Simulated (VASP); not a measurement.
Runs of VASP 6.6.1 on NbTe. The structure is that of space group P-6m2 (No. 187), or close to it. The cells are those of the table. 

| task | level | cell | k mesh | cutoff (eV) | smearing | grid for exact exchange (PRECFOCK) | share of exact exchange | screening parameter | second try | gap on the mesh (eV) | pressure (GPa) | relaxed volume (Å³/atom) |
| --- | --- | --- | --- | --- | --- | --- | --- | --- | --- | --- | --- | --- |
| relaxation of cell and atoms | BLYP+D3(BJ) | relaxed from a = 3.703, b = 3.703, c = 3.694 Å, angles 90.0, 90.0, 120.0°, 2 atoms | 8 × 8 × 7 | 600 | fermi-dirac 0.05 eV | - | - | - | - | none | 0.0 | 21.04 |
| single point | PBE0 | a = 3.678, b = 3.678, c = 3.669 Å, angles 90.0, 90.0, 120.0°, 2 atoms | 4 × 4 × 4 | 520 | fermi-dirac 0.05 eV | Normal | 0.25 | - | - | none | (d) | - |
| relaxation of cell and atoms | revPBE+D3(BJ) | relaxed from a = 3.703, b = 3.703, c = 3.694 Å, angles 90.0, 90.0, 120.0°, 2 atoms | 8 × 8 × 7 | 600 | fermi-dirac 0.05 eV | - | - | - | - | none | 0.0 | (b) |
| single point | HSE06 | a = 3.703, b = 3.703, c = 3.694 Å, angles 90.0, 90.0, 120.0°, 2 atoms | 4 × 4 × 4 | 520 | gaussian 0.05 eV | Normal | 0.25 | 0.2079 1/Å | - | none | -5.6 | - |
| relaxation of cell and atoms | BLYP+D4 | relaxed from a = 3.703, b = 3.703, c = 3.694 Å, angles 90.0, 90.0, 120.0°, 2 atoms | 8 × 8 × 7 | 600 | fermi-dirac 0.05 eV | - | - | - | - | none | 0.0 | 21.98 |
| relaxation of cell and atoms | RPBE+D4 | relaxed from a = 3.703, b = 3.703, c = 3.694 Å, angles 90.0, 90.0, 120.0°, 2 atoms | 8 × 8 × 7 | 600 | fermi-dirac 0.05 eV | - | - | - | - | none | 0.1 | 20.92 |
| single point | PBE0 | a = 3.703, b = 3.703, c = 3.694 Å, angles 90.0, 90.0, 120.0°, 2 atoms | 4 × 4 × 4 | 520 | fermi-dirac 0.05 eV | Normal | 0.25 | - | - | none | -6.0 | - |
| single point | PBE | a = 3.703, b = 3.703, c = 3.694 Å, angles 90.0, 90.0, 120.0°, 2 atoms | 7 × 7 × 6 | 520 | gaussian 0.05 eV | - | - | - | - | none | -0.8 | - |
| relaxation of cell and atoms | revPBE+D4 | relaxed from a = 3.703, b = 3.703, c = 3.694 Å, angles 90.0, 90.0, 120.0°, 2 atoms | 8 × 8 × 7 | 600 | fermi-dirac 0.05 eV | - | - | - | - | none | 0.0 | (a) |
| single point | PBEsol | a = 3.328, b = 3.328, c = 3.692 Å, angles 90.0, 90.0, 120.0°, 2 atoms | 8 × 8 × 7 | 500 | fermi-dirac 0.05 eV | - | - | - | - | none | (c) | - |
| single point | PBE0 | a = 3.678, b = 3.678, c = 3.669 Å, angles 90.0, 90.0, 120.0°, 2 atoms | 6 × 6 × 4 | 480 | fermi-dirac 0.05 eV | Normal | 0.25 | - | timeout | none | -3.5 | - |

Alike in all rows: potentials or basis VASP PAW PBE potentials, release 64 (Te, Nb_sv); no spin polarisation.

Task: Fill in the values left out.

Result: (a) 21.02; (b) 20.36; (c) 29.8; (d) -3.6.

Caveats: some runs use coarse meshes; spin-orbit coupling is left out, which moves the levels of the heavy elements; an odd number of electrons without spin polarisation forces a metal; a magnetic or distorted state may lie lower; the PAW data sets were made with another functional, which shifts forces and pressure a little (at least some runs); the dispersion term is far too large for a dense solid, which distorts pressure and volume (at least some runs); the cell stands under pressure (at least some runs).

A k mesh can miss the band edges, and the runs leave out spin-orbit coupling on Nb, Te.

A gap of «none» marks levels without a gap at the run's occupations.

Run times: 11 timed runs behind this (inputs of 2 atoms) took 18 s to 18 min of wall time each (median 1.7 min), on 1 to 8 MPI ranks of various AMD EPYC and Intel Xeon processors. Of these: PBEsol single point, 18 s on one MPI rank; revPBE+D3(BJ) cell relaxation, 71 s on one MPI rank; RPBE+D4 cell relaxation, 73 s on one MPI rank; revPBE+D4 cell relaxation, 1.7 min on one MPI rank; BLYP+D3(BJ) cell relaxation, 2.3 min on one MPI rank; PBE0 single point (3 runs), 6 to 18 min each on 1 to 8 MPI ranks. Launch command of the longest: `mpirun -np 1 vasp_std > vasp.out`. Each time covers all that its run computed. The hosts were shared with other jobs, which can slow a run.
